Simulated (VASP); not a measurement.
# SnO (Pmmn) in VASP: single point with PBEsol

Aim: the single point of SnO with PBEsol.

Program: VASP 6.6.1. These are calculated values, not measurements. Logs are shortened: lines on timing, memory, paths and dates and some standing lists are left out, and cuts for length are marked.

## 1. The cell of the first run

The structure is orthorhombic, space group Pmmn (No. 59). Conventional cell: a = 3.731 Å, b = 3.873 Å, c = 4.836 Å, α = 90.00°, β = 90.00°, γ = 90.00°. Sn (site symmetry mm2) has 4 O at 2.19 to 2.25 Å within 2.9 Å. Within 2.9 Å of O (site symmetry mm2) lie 4 Sn at 2.19 to 2.25 Å and 4 O at 2.69 Å.

## 2. Single point, PBEsol (strain +0.0187 x Voigt [1, -1, 0, 0, 0, 0])

INCAR

```
SYSTEM = SnO
PREC = Accurate
ENCUT = 520
EDIFF = 1E-7
ISMEAR = 0
SIGMA = 0.15
LREAL = .FALSE.
LASPH = .TRUE.
NELM = 80
ALGO = Normal
ISIF = 2
LWAVE = .FALSE.
LCHARG = .TRUE.
GGA = PS
LELF = .TRUE.
LVHAR = .TRUE.
NBANDS = 28
```

KPOINTS

```
regular mesh
0
G
  12 12 10
  0 0 0
```

POSCAR

```
SnO
1.0
    3.8730974000      0.0000000000      0.0000000000
    0.0000000000      3.7309026000      0.0000000000
    0.0000000000      0.0000000000      4.8360000000
Sn O
2 2
Direct
    0.0000000000      0.5000000000      0.2385000000
    0.5000000000      0.0000000000      0.7615000000
    0.0000000000      0.0000000000      0.0000000000
    0.5000000000      0.5000000000      0.0000000000
```

Potentials or basis: VASP PAW PBE potentials, release 64 (Sn_d, O).

Started as:

```sh
$ cat potpaw_PBE.64/Sn_d/POTCAR potpaw_PBE.64/O/POTCAR > POTCAR
$ mpirun -np 1 vasp_std > vasp.out
```

OUTCAR:

```text
SYSTEM = SnO
   PREC = Accurate
   ENCUT = 520
   EDIFF = 1E-7
   ISMEAR = 0
   LREAL = .FALSE.
   LASPH = .TRUE.
   NELM = 80
   ISIF = 2
   GGA = PS

 ion  position               nearest neighbor table
   1  0.000  0.500  0.239-   3 2.19   3 2.19   4 2.25   4 2.25   2 3.54   2 3.54   2 3.54   2 3.54
                             2 3.69   2 3.69   2 3.69   2 3.69
   2  0.500  0.000  0.761-   4 2.19   4 2.19   3 2.25   3 2.25   1 3.54   1 3.54   1 3.54   1 3.54
                             1 3.69   1 3.69   1 3.69   1 3.69
   3  0.000  0.000  0.000-   1 2.19   1 2.19   2 2.25   2 2.25
   4  0.500  0.500  0.000-   2 2.19   2 2.19   1 2.25   1 2.25

  LATTYP: Found a simple orthorhombic cell.
 ALAT       =     3.7309026000
 B/A-ratio  =     1.0381127076
 C/A-ratio  =     1.2962010855

  Lattice vectors:

 A1 = (   0.0000000000,  -3.7309026000,   0.0000000000)
 A2 = (   3.8730974000,   0.0000000000,   0.0000000000)
 A3 = (   0.0000000000,   0.0000000000,   4.8360000000)

Analysis of symmetry for initial positions (statically):
=====================================================================
 Subroutine PRICEL returns:
 Original cell was already a primitive cell.

 Routine SETGRP: Setting up the symmetry group for a
 simple orthorhombic supercell.

 Subroutine GETGRP returns: Found  8 space group operations
 (whereof  4 operations were pure point group operations)
 out of a pool of  8 trial point group operations.

The static configuration has the point symmetry C_2v.
 The point group associated with its full space group is D_2h.

Analysis of symmetry for dynamics (positions and initial velocities):
=====================================================================
 Subroutine PRICEL returns:
 Original cell was already a primitive cell.

 Routine SETGRP: Setting up the symmetry group for a
 simple orthorhombic supercell.

 Subroutine GETGRP returns: Found  8 space group operations
 (whereof  4 operations were pure point group operations)
 out of a pool of  8 trial point group operations.

The dynamic configuration has the point symmetry C_2v.
 The point group associated with its full space group is D_2h.

 Subroutine INISYM returns: Found  8 space group operations
 (whereof  4 operations are pure point group operations),
 and found     1 'primitive' translations

----------------------------------------------------------------------------------------

                                     Primitive cell

  volume of cell :      69.8809

  direct lattice vectors                    reciprocal lattice vectors
     3.873097400  0.000000000  0.000000000     0.258191286  0.000000000  0.000000000
     0.000000000  3.730902600  0.000000000     0.000000000  0.268031655  0.000000000
     0.000000000  0.000000000  4.836000000     0.000000000  0.000000000  0.206782465

  length of vectors
     3.873097400  3.730902600  4.836000000     0.258191286  0.268031655  0.206782465

  position of ions in fractional coordinates (direct lattice)
     0.000000000  0.500000000  0.238500000
     0.500000000  0.000000000  0.761500000
     0.000000000  0.000000000  0.000000000
     0.500000000  0.500000000  0.000000000

  ion indices of the primitive-cell ions
   primitive index   ion index
                 1           1
                 2           2
                 3           3
                 4           4

----------------------------------------------------------------------------------------

 KPOINTS: regular mesh

Automatic generation of k-mesh.
 Grid dimensions read from file:
 generate k-points for:   12   12   10

 Generating k-lattice:

  Cartesian coordinates                     Fractional coordinates (reciprocal lattice)
     0.021515941  0.000000000  0.000000000     0.083333333  0.000000000  0.000000000
     0.000000000  0.022335971  0.000000000     0.000000000  0.083333333  0.000000000
     0.000000000  0.000000000  0.020678246     0.000000000  0.000000000  0.100000000

  Length of vectors
     0.021515941  0.022335971  0.020678246

  Shift w.r.t. Gamma in fractional coordinates (k-lattice)
     0.000000000  0.000000000  0.000000000

 Subroutine IBZKPT returns following result:
 ===========================================

 Found    294 irreducible k-points:

 Following reciprocal coordinates:
            Coordinates               Weight
  0.000000  0.000000  0.000000      1.000000
  0.083333  0.000000  0.000000      2.000000
  0.166667  0.000000  0.000000      2.000000
  0.250000  0.000000  0.000000      2.000000
  0.333333  0.000000  0.000000      2.000000
  0.416667  0.000000  0.000000      2.000000
[... 16 lines left out ...]
  0.083333  0.250000  0.000000      4.000000
  0.166667  0.250000  0.000000      4.000000
 [... further k-points ...]
   k-points           NKPTS =    294   k-points in BZ     NKDIM =    294   number of bands    NBANDS=     28
   number of dos      NEDOS =    301   number of ions     NIONS =      4
   total plane-waves  NPLWV =  30240
   dimension x,y,z NGX =    30 NGY =   28 NGZ =   36
   dimension x,y,z NGXF=    60 NGYF=   56 NGZF=   72
   ions per type =               2   2
   NGX,Y,Z   is equivalent  to a cutoff of  12.88, 12.48, 12.38 a.u.
   NGXF,Y,Z  is equivalent  to a cutoff of  25.75, 24.95, 24.75 a.u.
 SYSTEM =  SnO
   PREC   = accura    normal or accurate (medium, high low for compatibility)
   ISTART =      0    job   : 0-new  1-cont  2-samecut
   ICHARG =      2    charge: 1-file 2-atom 10-const
   ISPIN  =      1    spin polarized calculation?
   LNONCOLLINEAR =      F non collinear calculations
   LSORBIT =      F    spin-orbit coupling
   LASPH  =      T    aspherical Exc in radial PAW
   ENCUT  =  520.0 eV  38.22 Ry    6.18 a.u.   7.20  6.94  8.99*2*pi/ulx,y,z
   NELM   =     80;   NELMIN=  2; NELMDL= -5     # of ELM steps
   EDIFF  = 0.1E-06   stopping-criterion for ELM
   LREAL  =      F    real-space projection
   EDIFFG = 0.1E-05   stopping-criterion for IOM
   NSW    =      0    number of steps for IOM
   IBRION =     -1    ionic relax: 0-MD 1-quasi-New 2-CG
   NFREE  =      0    steps in history (QN), initial steepest desc. (CG)
   ISIF   =      2    stress and relaxation
   ISYM   =      2    0-nonsym 1-usesym 2-fastsym
   POTIM  = 0.5000    time-step for ionic-motion
   TEBEG  =    0.0;   TEEND  =   0.0 temperature during run
   PSTRESS=    0.0 pullay stress
   NELECT =      40.0000    total number of electrons
   NUPDOWN=      -1.0000    fix difference up-down
   EMIN   =  10.00;   EMAX   =-10.00  energy-range for DOS
   EFERMI =   0.00;   METHOD = LEGACY
   ISMEAR =     0;   SIGMA  =   0.15  broadening in eV -4-tet -1-fermi 0-gaus
   EFERMI_NEDOS =   21; number of points for ismear=-14 and -15
   IALGO  =     38    algorithm
   IMIX   =      4    mixing-type and parameters
     AMIX     =   0.40;   BMIX     =  1.00
     AMIX_MAG =   1.60;   BMIX_MAG =  1.00
  volume/ion in A,a.u.               =      17.47       117.89
  Fermi-wavevector in a.u.,A,eV,Ry     =   1.359279  2.568665 25.138662  1.847640
  Thomas-Fermi vector in A             =   2.486041
   LORBIT       =      0    0 simple, 1 ext, 2 COOP (PROOUT), +10 PAW based schemes
   GGA     = PS    functional components
   LHFCALC =     F    Hartree Fock is set to
   AEXX    =    0.0000 exact exchange contribution
   IVDW    =     0    specifies the selected vdW correction
   LEPSILON=     F    determine dielectric tensor
   LRPA    =     F    only Hartree local field effects (RPA)
 non-spin polarized calculation
 Gauss-broadening in eV      SIGMA  =   0.15
  energy-cutoff  :      520.00
  volume of cell :       69.88
 maximum number of plane-waves:      1914
 NGX is ok and might be reduce to    30

 number of electron      40.0000000 magnetization

 Free energy of the ion-electron system (eV)
  ---------------------------------------------------
  ext. energy  EPLUGINS =         0.00000000
  ---------------------------------------------------
  free energy    TOTEN  =       -24.20123116 eV

  energy without entropy =      -24.19999743  energy(sigma->0) =      -24.20061430

 E-fermi :   7.1613     XC(G=0): -10.4990

 val. band max:        7.0757695569   @ k =   0.0000   0.0833   0.0000
 cond. band min:       7.2132212327   @ k =   0.5000   0.5000   0.1000
 fundamental gap:      0.1374516758
 Fermi energy:         7.1613429056

 k-point     1 :       0.0000    0.0000    0.0000
  band No.  band energies     occupation
      1     -14.8808      2.00000
      2     -14.4354      2.00000
      3     -14.4303      2.00000
      4     -14.4261      2.00000
      5     -14.3775      2.00000
      6     -14.3724      2.00000
[... 20 lines left out ...]
     27      13.6223      0.00000
     28      14.2581      0.00000

 k-point     2 :       0.0833    0.0000    0.0000
  band No.  band energies     occupation
      1     -14.8770      2.00000
      2     -14.4406      2.00000
      3     -14.4287      2.00000
      4     -14.4244      2.00000
      5     -14.3780      2.00000
      6     -14.3700      2.00000
[... 20 lines left out ...]
     27      13.9987      0.00000
     28      14.5503      0.00000

 k-point     3 :       0.1667    0.0000    0.0000
  band No.  band energies     occupation
      1     -14.8659      2.00000
      2     -14.4723      2.00000
      3     -14.4239      2.00000
      4     -14.4195      2.00000
      5     -14.3793      2.00000
      6     -14.3686      2.00000
[... 20 lines left out ...]
     27      14.2415      0.00000
     28      15.6706      0.00000

 k-point     4 :       0.2500    0.0000    0.0000
  band No.  band energies     occupation
      1     -14.8480      2.00000
      2     -14.5410      2.00000
      3     -14.4162      2.00000
      4     -14.4121      2.00000
      5     -14.3810      2.00000
      6     -14.3777      2.00000
[... 20 lines left out ...]
     27      14.4608      0.00000
     28      16.9682      0.00000

 k-point     5 :       0.3333    0.0000    0.0000
  band No.  band energies     occupation
      1     -14.8229      2.00000
      2     -14.6182      2.00000
      3     -14.4066      2.00000
      4     -14.4035      2.00000
      5     -14.3830      2.00000
      6     -14.3787      2.00000
[... 20 lines left out ...]
     27      14.7322      0.00000
     28      17.3068      0.00000

 k-point     6 :       0.4167    0.0000    0.0000
  band No.  band energies     occupation
      1     -14.7892      2.00000
      2     -14.6877      2.00000
      3     -14.3965      2.00000
      4     -14.3952      2.00000
      5     -14.3854      2.00000
      6     -14.3815      2.00000
[... 463 lines left out ...]
      5     -14.3808      2.00000
      6     -14.3808      2.00000
[... 20 lines left out ...]
     27      15.3377      0.00000
     28      15.3377      0.00000

 k-point    22 :       0.0000    0.2500    0.0000
  band No.  band energies     occupation
      1     -14.8508      2.00000
      2     -14.5359      2.00000
      3     -14.4154      2.00000
      4     -14.4149      2.00000
      5     -14.4013      2.00000
      6     -14.3842      2.00000
[... 20 lines left out ...]
     27      14.0027      0.00000
     28      17.7848      0.00000

 k-point    23 :       0.0833    0.2500    0.0000
  band No.  band energies     occupation
      1     -14.8493      2.00000
      2     -14.5513      2.00000
      3     -14.4238      2.00000
      4     -14.4029      2.00000
      5     -14.4026      2.00000
      6     -14.3827      2.00000
[... 20 lines left out ...]
     27      14.5323      0.00000
     28      16.8330      0.00000

 k-point    24 :       0.1667    0.2500    0.0000
  band No.  band energies     occupation
      1     -14.8452      2.00000
      2     -14.5923      2.00000
      3     -14.4262      2.00000
      4     -14.3999      2.00000
      5     -14.3911      2.00000
      6     -14.3825      2.00000
[... 20 lines left out ...]
     27      15.4091      0.00000
     28      15.7029      0.00000

 [... further k-points ...]

------------------------ aborting loop because EDIFF is reached ----------------------------------------

  FORCE on cell =-STRESS in cart. coord.  units (eV):
  Direction    XX          YY          ZZ          XY          YZ          ZX
  --------------------------------------------------------------------------------------
  -------------------------------------------------------------------------------------
  Total       -0.3602640      0.7868348      0.0294939      0.0000000      0.0000000      0.0000000
  in kB       -8.2598617     18.0399580      0.6762137      0.0000000      0.0000000      0.0000000
  external PRESSURE =       3.4854367 kB  Pullay stress =       0.0000000 kB

 VOLUME and BASIS-vectors are now :
 -----------------------------------------------------------------------------
  energy-cutoff  :      520.00
  volume of cell :       69.88
      direct lattice vectors                 reciprocal lattice vectors
     3.873097400  0.000000000  0.000000000     0.258191286  0.000000000  0.000000000
     0.000000000  3.730902600  0.000000000     0.000000000  0.268031655  0.000000000
     0.000000000  0.000000000  4.836000000     0.000000000  0.000000000  0.206782465

 POSITION                                       TOTAL-FORCE (eV/Angst)
 -----------------------------------------------------------------------------------
      0.00000      1.86545      1.15339         0.000000      0.000000      0.177285
      1.93655      0.00000      3.68261         0.000000      0.000000     -0.177285
      0.00000      0.00000      0.00000         0.000000      0.000000     -0.256147
      1.93655      1.86545      0.00000         0.000000      0.000000      0.256147
 -----------------------------------------------------------------------------------
    total drift:                                0.000000      0.000000     -0.000000

  FREE ENERGIE OF THE ION-ELECTRON SYSTEM (eV)
  ---------------------------------------------------
  free  energy   TOTEN  =       -24.2012311644 eV

  energy  without entropy=      -24.1999974260  energy(sigma->0) =      -24.20061430
```

Wall time 3.5 min (1 thread of Intel Xeon 6975P-C (Granite Rapids), shared host); peak memory 0.53 GiB.

Results:

```yaml
Free_energy: -24.2012 eV
Pressure: 0.3 GPa
Largest_force: 0.256 eV/Å
Band_gap_on_the_k_mesh: zero (bands 20 and 21 overlap by 0.01 eV)
```

Forces on the atoms (eV/Å):
```
Sn   0.000  0.000  0.177
Sn   0.000  0.000 -0.177
O    0.000  0.000 -0.256
O    0.000  0.000  0.256
```

Caveat: the cell differs from its parent crystal (strain +0.0187 x Voigt [1, -1, 0, 0, 0, 0]); semilocal functionals underestimate gaps, and a narrow one can read as zero; the PAW data sets were made with another functional, which shifts forces and pressure a little; spin-orbit coupling is left out, which moves the levels of the heavy elements.

The gap in the log of VASP goes by the Fermi energy; the results here count the filled bands.